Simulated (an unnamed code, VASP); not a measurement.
**PbO2 in VASP and in the unnamed code**

```
CELL_PARAMETERS angstrom
3.22666 0.00000 0.00000
-1.61333 2.79437 0.00000
0.00000 0.00000 29.16054
ATOMIC_POSITIONS crystal
Pb 0.33333 0.66667 0.30864
O 0.66667 0.33333 0.35214
O 0.66667 0.33333 0.26513
```

Alike in both runs: task single point; functional PBEsol; k mesh 6 × 6 × 1; occupations fermi-dirac, width 0.02 eV; no spin polarisation.

```csv
,VASP,unnamed code
version,VASP 6.6.1,unnamed code
potentials or method,"VASP PAW PBE potentials, release 64 (Pb_d, O), cutoff 520 eV",plane waves
valence electrons in the cell,26,26
```

```tsv
	VASP	unnamed code	unnamed code less VASP
rms of the force components (eV/Å)	0.058	0.047	-0.0111
```

VASP's potentials were made for PBE, not for PBEsol. Atom by atom the forces differ by 0.011 eV/Å (rms over components). With one functional, cell and mesh, what is left measures potentials, basis and numerics.

The k mesh is coarse, so the values compare programs but aren't converged. Spin-orbit coupling is off throughout.

How long it took:

|  | VASP | unnamed code |
| --- | --- | --- |
| wall time | not given | 1.9 s |
| run on | 1 core | 4 threads |
| processor | Intel Xeon 6975P-C (Granite Rapids) | Arm Neoverse V2 |
| launch command | `mpirun -np 1 vasp_std > vasp.out` | `dft run input.yaml --threads 4 --pin off --max-ram 4608MiB --backend cpu --events-out ev --progress --plain --runs-dir out` |

Each time is that of a single run on a host shared with other jobs, which can slow it. A time includes anything else that the run computed. The unnamed code was a development build. These times show the scale of the cost.
